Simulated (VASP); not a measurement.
# NiO (Fm-3m) in VASP: further runs, part 2 of 2

VASP 6.6.1. Earlier steps stand in the parts before.

### 3 Single point, PBE+U, collinear spin, ferromagnetic start

Contents of INCAR:

```
  ALGO = Normal
  EDIFF = 1E-7
  ENCUT = 520
  GGA = PE
  ISIF = 2
  ISMEAR = -1
  ISPIN = 2
  ISYM = 0
  LASPH = T
  LCHARG = T
  LDAU = T
  LDAUJ = 0 0
  LDAUL = 2 -1
  LDAUPRINT = 1
  LDAUTYPE = 2
  LDAUU = 6.2 0
  LELF = T
  LMAXMIX = 4
  LORBIT = 11
  LREAL = F
  LVHAR = T
  LWAVE = F
  MAGMOM = 2 2 0 0
  NBANDS = 28
  NELM = 150
  PREC = Accurate
  SIGMA = 0.05
```

Contents of KPOINTS:

```
k-points
0
Gamma
  9 5 9
```

Contents of POSCAR:

```
NiO
1.0
    0.0000000000      2.0993200000      2.0993200000
    4.1986400000      0.0000000000      4.1986400000
    2.0993200000      2.0993200000      0.0000000000
Ni O
2 2
Direct
    0.0000000000      0.0000000000      0.0000000000
    0.0000000000      0.5000000000      0.0000000000
    0.5000000000      0.2500000000      0.5000000000
    0.5000000000      0.7500000000      0.5000000000
```

Potentials or basis: VASP PAW PBE potentials, release 64 (Ni, O).

Run with:

```
cat potpaw_PBE.64/Ni/POTCAR potpaw_PBE.64/O/POTCAR > POTCAR
mpirun -np 1 vasp_std > vasp.out
```

OUTCAR:

```text
EDIFF = 1E-7
   ENCUT = 520
   GGA = PE
   ISIF = 2
   ISMEAR = -1
   ISPIN = 2
   ISYM = 0
   LASPH = T
   LORBIT = 11
   LREAL = F
   NELM = 150
   PREC = Accurate

 ion  position               nearest neighbor table
   1  0.000  0.000  0.000-   4 2.10   3 2.10   4 2.10   3 2.10   4 2.10   3 2.10   2 2.97   2 2.97
                             2 2.97   2 2.97   2 2.97   2 2.97
   2  0.000  0.500  0.000-   3 2.10   3 2.10   4 2.10   3 2.10   4 2.10   4 2.10   1 2.97   1 2.97
                             1 2.97   1 2.97   1 2.97   1 2.97
   3  0.500  0.250  0.500-   1 2.10   1 2.10   2 2.10   1 2.10   2 2.10   2 2.10
   4  0.500  0.750  0.500-   2 2.10   1 2.10   2 2.10   1 2.10   2 2.10   1 2.10

IMPORTANT INFORMATION: All symmetrisations will be switched off!
NOSYMM: (Re-)initialisation of all symmetry stuff for point group C_1.

----------------------------------------------------------------------------------------

                                     Primitive cell

  volume of cell :      37.0080

  direct lattice vectors                    reciprocal lattice vectors
     0.000000000  2.099320000  2.099320000    -0.238172361  0.238172361  0.238172361
     4.198640000  0.000000000  4.198640000     0.119086180 -0.119086180  0.119086180
     2.099320000  2.099320000  0.000000000     0.238172361  0.238172361 -0.238172361

  length of vectors
     2.968886816  5.937773632  2.968886816     0.412526629  0.206263315  0.412526629

  position of ions in fractional coordinates (direct lattice)
     0.000000000  0.000000000  0.000000000
     0.000000000  0.500000000  0.000000000
     0.500000000  0.250000000  0.500000000
     0.500000000  0.750000000  0.500000000

  ion indices of the primitive-cell ions
   primitive index   ion index
                 1           1
                 2           2
                 3           3
                 4           4

----------------------------------------------------------------------------------------

 KPOINTS: k-points

Automatic generation of k-mesh.
 Grid dimensions read from file:
 generate k-points for:    9    5    9

 Generating k-lattice:

  Cartesian coordinates                     Fractional coordinates (reciprocal lattice)
    -0.026463596  0.026463596  0.026463596     0.111111111  0.000000000  0.000000000
     0.023817236 -0.023817236  0.023817236     0.000000000  0.200000000  0.000000000
     0.026463596  0.026463596 -0.026463596     0.000000000  0.000000000  0.111111111

  Length of vectors
     0.045836292  0.041252663  0.045836292

  Shift w.r.t. Gamma in fractional coordinates (k-lattice)
     0.000000000  0.000000000  0.000000000

 -----------------------------------------------------------------------------
[... 144 lines left out ...]
  o =  1.0355  v =  0.0000  0.0001  0.0216  0.0001  0.9998  0.0000  0.0000  0.0000  0.0000  0.0000      0.0000  0.0000  0.0000  0.0000  0.0000  0.0000  0.0000  0.0000  0.0000  0.0000

atom =   2  type =  1  l = 2

 onsite density matrix

spin component  1

  0.9832  0.0000  0.0000 -0.0000  0.0000
  0.0000  0.9833  0.0000 -0.0000  0.0000
  0.0000  0.0000  1.0355  0.0000  0.0000
 -0.0000 -0.0000  0.0000  0.9833  0.0000
  0.0000  0.0000  0.0000  0.0000  1.0355

spin component  2

  0.9819 -0.0000  0.0000 -0.0000  0.0000
 -0.0000  0.9819  0.0000 -0.0000  0.0000
  0.0000  0.0000  0.1362  0.0000 -0.0000
 -0.0000 -0.0000  0.0000  0.9819  0.0000
  0.0000  0.0000 -0.0000  0.0000  0.1361

 occupancies and eigenvectors

  o =  0.1361  v =  0.0000  0.0000  0.0000  0.0000  0.0000 -0.0000 -0.0000  0.0165 -0.0000  0.9999      0.0000  0.0000  0.0000  0.0000  0.0000  0.0000  0.0000  0.0000  0.0000  0.0000
  o =  0.1362  v =  0.0000  0.0000  0.0000  0.0000  0.0000  0.0000  0.0000 -0.9999  0.0000  0.0165      0.0000  0.0000  0.0000  0.0000  0.0000  0.0000  0.0000  0.0000  0.0000  0.0000
  o =  0.9819  v =  0.0000  0.0000  0.0000  0.0000  0.0000 -0.0041 -0.0376 -0.0000 -0.9993 -0.0000      0.0000  0.0000  0.0000  0.0000  0.0000  0.0000  0.0000  0.0000  0.0000  0.0000
  o =  0.9819  v =  0.0000  0.0000  0.0000  0.0000  0.0000  0.0104  0.9992  0.0000 -0.0376  0.0000      0.0000  0.0000  0.0000  0.0000  0.0000  0.0000  0.0000  0.0000  0.0000  0.0000
  o =  0.9819  v =  0.0000  0.0000  0.0000  0.0000  0.0000  0.9999 -0.0106  0.0000 -0.0037  0.0000      0.0000  0.0000  0.0000  0.0000  0.0000  0.0000  0.0000  0.0000  0.0000  0.0000
  o =  0.9832  v =  0.9688 -0.2337 -0.0000  0.0829 -0.0000  0.0000  0.0000  0.0000  0.0000  0.0000      0.0000  0.0000  0.0000  0.0000  0.0000  0.0000  0.0000  0.0000  0.0000  0.0000
  o =  0.9833  v = -0.1944 -0.9233  0.0000 -0.3312  0.0001  0.0000  0.0000  0.0000  0.0000  0.0000      0.0000  0.0000  0.0000  0.0000  0.0000  0.0000  0.0000  0.0000  0.0000  0.0000
  o =  0.9833  v =  0.1539  0.3047  0.0000 -0.9399  0.0000  0.0000  0.0000  0.0000  0.0000  0.0000      0.0000  0.0000  0.0000  0.0000  0.0000  0.0000  0.0000  0.0000  0.0000  0.0000
  o =  1.0355  v = -0.0000 -0.0000 -0.9994 -0.0000  0.0353  0.0000  0.0000  0.0000  0.0000  0.0000      0.0000  0.0000  0.0000  0.0000  0.0000  0.0000  0.0000  0.0000  0.0000  0.0000
  o =  1.0355  v =  0.0000  0.0001  0.0353  0.0001  0.9994  0.0000  0.0000  0.0000  0.0000  0.0000      0.0000  0.0000  0.0000  0.0000  0.0000  0.0000  0.0000  0.0000  0.0000  0.0000

 number of electron      32.0000021 magnetization       4.0000015

 Free energy of the ion-electron system (eV)
  ---------------------------------------------------
  ext. energy  EPLUGINS =         0.00000000
  ---------------------------------------------------
  free energy    TOTEN  =       -20.33113560 eV

  energy without entropy =      -20.33113560  energy(sigma->0) =      -20.33113560

 E-fermi :   7.6573     XC(G=0): -12.5538

 val. band max:        6.5892791143   @ k =   0.0000   0.0000   0.0000
 cond. band min:       9.1390327490   @ k =   0.0000   0.0000   0.0000
 fundamental gap:      2.5497536347
 Fermi energy:         7.6573210489

 spin component 1

 k-point     1 :       0.0000    0.0000    0.0000
  band No.  band energies     occupation
      1     -12.1381      1.00000
      2     -10.7347      1.00000
      3      -0.9778      1.00000
      4      -0.6831      1.00000
      5      -0.6830      1.00000
      6       0.4807      1.00000
[... 1481 lines left out ...]
     27      27.5236      0.00000
     28      28.8235      0.00000

 [... further k-points ...]

------------------------ aborting loop because EDIFF is reached ----------------------------------------

  FORCE on cell =-STRESS in cart. coord.  units (eV):
  Direction    XX          YY          ZZ          XY          YZ          ZX
  --------------------------------------------------------------------------------------
  -------------------------------------------------------------------------------------
  Total       -0.0505225     -0.0520506     -0.0533171     -0.0001254     -0.0001308      0.0001400
  in kB       -2.1872570     -2.2534118     -2.3082412     -0.0054287     -0.0056613      0.0060597
  external PRESSURE =      -2.2496367 kB  Pullay stress =       0.0000000 kB

 VOLUME and BASIS-vectors are now :
 -----------------------------------------------------------------------------
  energy-cutoff  :      520.00
  volume of cell :       37.01
      direct lattice vectors                 reciprocal lattice vectors
     0.000000000  2.099320000  2.099320000    -0.238172361  0.238172361  0.238172361
     4.198640000  0.000000000  4.198640000     0.119086180 -0.119086180  0.119086180
     2.099320000  2.099320000  0.000000000     0.238172361  0.238172361 -0.238172361

 POSITION                                       TOTAL-FORCE (eV/Angst)
 -----------------------------------------------------------------------------------
      0.00000      0.00000      0.00000         0.000000     -0.000000      0.000000
      2.09932      0.00000      2.09932        -0.000000      0.000000     -0.000000
      2.09932      2.09932      2.09932        -0.000000     -0.000001      0.000000
      4.19864      2.09932      4.19864        -0.000000      0.000001     -0.000000
 -----------------------------------------------------------------------------------
    total drift:                                0.000000      0.000000     -0.000000

  FREE ENERGIE OF THE ION-ELECTRON SYSTEM (eV)
  ---------------------------------------------------
  free  energy   TOTEN  =       -20.3311355956 eV

  energy  without entropy=      -20.3311355956  energy(sigma->0) =      -20.33113560

 total charge

# of ion       s       p       d       tot
------------------------------------------
    1        0.340   0.414   8.211   8.965
    2        0.340   0.414   8.211   8.965
    3        1.547   3.476   0.000   5.023
    4        1.547   3.476   0.000   5.023
--------------------------------------------------
tot          3.774   7.779  16.423  27.976

 magnetization (x)

# of ion       s       p       d       tot
------------------------------------------
    1        0.012   0.013   1.800   1.824
    2        0.012   0.013   1.800   1.824
    3        0.017   0.152   0.000   0.169
    4        0.017   0.152   0.000   0.169
--------------------------------------------------
tot          0.058   0.330   3.600   3.987
```

Run time: 7.2 min. Hardware: 1 thread of Intel Xeon 8259CL, shared host; peak memory 0.41 GiB.

Results:

| Property | Result |
| --- | --- |
| Free energy | -20.3311 eV |
| Pressure | -0.2 GPa |
| Band gap on the k mesh | 2.55 eV |
| Net moment | 4.00 μB per cell |
| Site moments | Ni +1.82; O +0.17 μB |
| Valence electrons inside the program's atomic spheres | Ni 8.96; O 5.02 |

Eigenvalues of the final occupation matrices:
```tsv
site	spin	trace	eigenvalues
site 1 d	1	5.02	0.98 0.98 0.98 1.04 1.04
site 1 d	2	3.22	0.14 0.14 0.98 0.98 0.98
site 2 d	1	5.02	0.98 0.98 0.98 1.04 1.04
site 2 d	2	3.22	0.14 0.14 0.98 0.98 0.98
```

Caveat: an odd mesh through Γ misses points on the zone boundary, where band edges can lie.

### 4 Single point, PBE+U, collinear spin, antiferromagnetic start

Contents of INCAR:

```
SYSTEM = NiO
  ALGO = Normal
  EDIFF = 1E-6
  ENCUT = 600
  GGA = PE
  GGA_COMPAT = .False.
  ISIF = 2
  ISMEAR = -1
  ISPIN = 2
  ISYM = 0
  LASPH = .True.
  LCHARG = .False.
  LDAU = .True.
  LDAUJ = 0 0
  LDAUL = 2 -1
  LDAUPRINT = 1
  LDAUTYPE = 2
  LDAUU = 6.2 0
  LMAXMIX = 4
  LORBIT = 11
  LREAL = .False.
  LWAVE = .False.
  MAGMOM = 1.84 -1.89 0.05 0.05
  NBANDS = 28
  NELM = 200
  PREC = Accurate
  SIGMA = 0.05
```

Contents of KPOINTS:

```
k-points
0
Gamma
  9 5 9
  0 0 0
```

POSCAR is that of step 3.

Potentials or basis: VASP PAW PBE potentials, release 64 (Ni, O).

Run with:

```
cat potpaw_PBE.64/Ni/POTCAR potpaw_PBE.64/O/POTCAR > POTCAR
mpirun -np 1 vasp_std > vasp.out
```

OUTCAR:

```text
SYSTEM = NiO
   EDIFF = 1E-6
   ENCUT = 600
   GGA = PE
   ISIF = 2
   ISMEAR = -1
   ISPIN = 2
   ISYM = 0
   LASPH = .True.
   LORBIT = 11
   LREAL = .False.
   NELM = 200
   PREC = Accurate

 ion  position               nearest neighbor table
   1  0.000  0.000  0.000-   4 2.10   3 2.10   4 2.10   3 2.10   4 2.10   3 2.10   2 2.97   2 2.97
                             2 2.97   2 2.97   2 2.97   2 2.97
   2  0.000  0.500  0.000-   3 2.10   3 2.10   4 2.10   3 2.10   4 2.10   4 2.10   1 2.97   1 2.97
                             1 2.97   1 2.97   1 2.97   1 2.97
   3  0.500  0.250  0.500-   1 2.10   1 2.10   2 2.10   1 2.10   2 2.10   2 2.10
   4  0.500  0.750  0.500-   2 2.10   1 2.10   2 2.10   1 2.10   2 2.10   1 2.10

[... 1762 lines left out ...]
     2.099320000  2.099320000  0.000000000     0.238172361  0.238172361 -0.238172361

 POSITION                                       TOTAL-FORCE (eV/Angst)
 -----------------------------------------------------------------------------------
      0.00000      0.00000      0.00000        -0.000000     -0.000000     -0.000000
      2.09932      0.00000      2.09932        -0.000000      0.000000      0.000000
      2.09932      2.09932      2.09932        -0.000064      0.000067     -0.000063
      4.19864      2.09932      4.19864         0.000065     -0.000067      0.000063
 -----------------------------------------------------------------------------------
    total drift:                                0.000000     -0.000000     -0.000001

  FREE ENERGIE OF THE ION-ELECTRON SYSTEM (eV)
  ---------------------------------------------------
  free  energy   TOTEN  =       -20.4812543246 eV

  energy  without entropy=      -20.4812543245  energy(sigma->0) =      -20.48125432

 total charge

# of ion       s       p       d       tot
------------------------------------------
    1        0.337   0.410   8.230   8.977
    2        0.337   0.410   8.230   8.977
    3        1.546   3.467   0.000   5.014
    4        1.546   3.467   0.000   5.014
--------------------------------------------------
tot          3.766   7.755  16.460  27.981

 magnetization (x)

# of ion       s       p       d       tot
------------------------------------------
    1       -0.002  -0.005   1.757   1.751
    2        0.002   0.005  -1.757  -1.751
    3        0.000   0.000   0.000   0.000
    4        0.000   0.000   0.000   0.000
--------------------------------------------------
tot         -0.000   0.000   0.000   0.000
```

stdout:

```text
POSCAR found type information on POSCAR NiO
 POSCAR found :  2 types and       4 ions
 scaLAPACK will be used
 LDA part: xc-table for (Slater+PW92), standard interpolation
 -----------------------------------------------------------------------------
|                                                                             |
|           W    W    AA    RRRRR   N    N  II  N    N   GGGG   !!!           |
|           W    W   A  A   R    R  NN   N  II  NN   N  G    G  !!!           |
|           W    W  A    A  R    R  N N  N  II  N N  N  G       !!!           |
|           W WW W  AAAAAA  RRRRR   N  N N  II  N  N N  G  GGG   !            |
|           WW  WW  A    A  R   R   N   NN  II  N   NN  G    G                |
|           W    W  A    A  R    R  N    N  II  N    N   GGGG   !!!           |
|                                                                             |
|     Your reciprocal lattice and k-lattice belong to different lattice       |
|     classes:                                                                |
|                                                                             |
|        The reciprocal lattice is rhombohedral (trigonal),                   |
|        whereas your k-lattice is base-centered monoclinic.                  |
|                                                                             |
|     Results are often still useful ...                                      |
|                                                                             |
 -----------------------------------------------------------------------------

 POSCAR, INCAR and KPOINTS ok, starting setup
 FFT: planning ... GRIDC
 FFT: planning ... GRID_SOFT
 FFT: planning ... GRID
 WAVECAR not read
 entering main loop
```

Run time: 13 min. Hardware: 1 thread of Intel Xeon 8259CL, shared host; peak memory 0.46 GiB.

Results:

```
Free energy                                           : -20.4813 eV
Pressure                                              : -2.3 GPa
Band gap on the k mesh                                : 3.35 eV
Net moment                                            : 0.00 μB per cell
Site moments                                          : Ni +1.75, -1.75; O +0.00 μB
Valence electrons inside the program's atomic spheres : Ni 8.98; O 5.01
```

Levels at points of the mesh, in eV from the valence-band top:
Spin up:
| k point | band 13 | band 14 | band 15 | band 16 | band 17 | band 18 | band 19 | band 20 |
| --- | --- | --- | --- | --- | --- | --- | --- | --- |
| (0.00, 0.00, 0.00) | -0.72 | -0.72 | -0.70 | -0.70 | 3.35 | 4.36 | 4.36 | 7.34 |
Spin down:
```csv
k point,band 14,band 15,band 16,band 17,band 18,band 19
"(0.00, 0.00, 0.00)",-0.72,-0.70,-0.70,3.35,4.36,4.36
```

Eigenvalues of the final occupation matrices:
```tsv
site	spin	trace	eigenvalues
site 1 d	1	5.01	0.98 0.98 0.98 1.03 1.03
site 1 d	2	3.25	0.15 0.15 0.98 0.98 0.98
site 2 d	1	3.25	0.15 0.15 0.98 0.98 0.98
site 2 d	2	5.01	0.98 0.98 0.98 1.03 1.03
```

Caveat: an odd mesh through Γ misses points on the zone boundary, where band edges can lie. The state reached can hang on the start; a lower one may exist.

### 5 Summary

```csv
spin,cutoff (eV),gap on the mesh (eV),pressure (GPa),moment (μB)
"collinear, antiferromagnetic start",520,3.34,-2.0,0.00
"collinear, ferromagnetic start",520,2.55,-0.2,4.00
"collinear, antiferromagnetic start",600,3.35,-2.3,0.00
```

Alike in all rows: task single point; level PBE+U; potentials or basis VASP PAW PBE potentials, release 64 (Ni, O); Ni d U = 6.2 eV; cell as given; k mesh 9 × 5 × 9; smearing fermi-dirac 0.05 eV.

Caveats: an odd mesh through Γ misses points on the zone boundary, where band edges can lie.

Total energies depend on the potentials used, so only differences within one code and one set of settings carry meaning.

### 6 Against experiment

Step 3. Measured gap of NiO: 4.3 eV (quoted in “Local correlations, non-local screening, multiplets, and band formation in NiO”, 2012, arxiv:1210.6675). This calculation gives 2.55 eV (-1.75 eV). The value is that of PBE+U on a finite k mesh, which can miss the band edges, without temperature or zero-point motion. The run's magnetic order (collinear spin, ferromagnetic start) needn't be the measured crystal's.
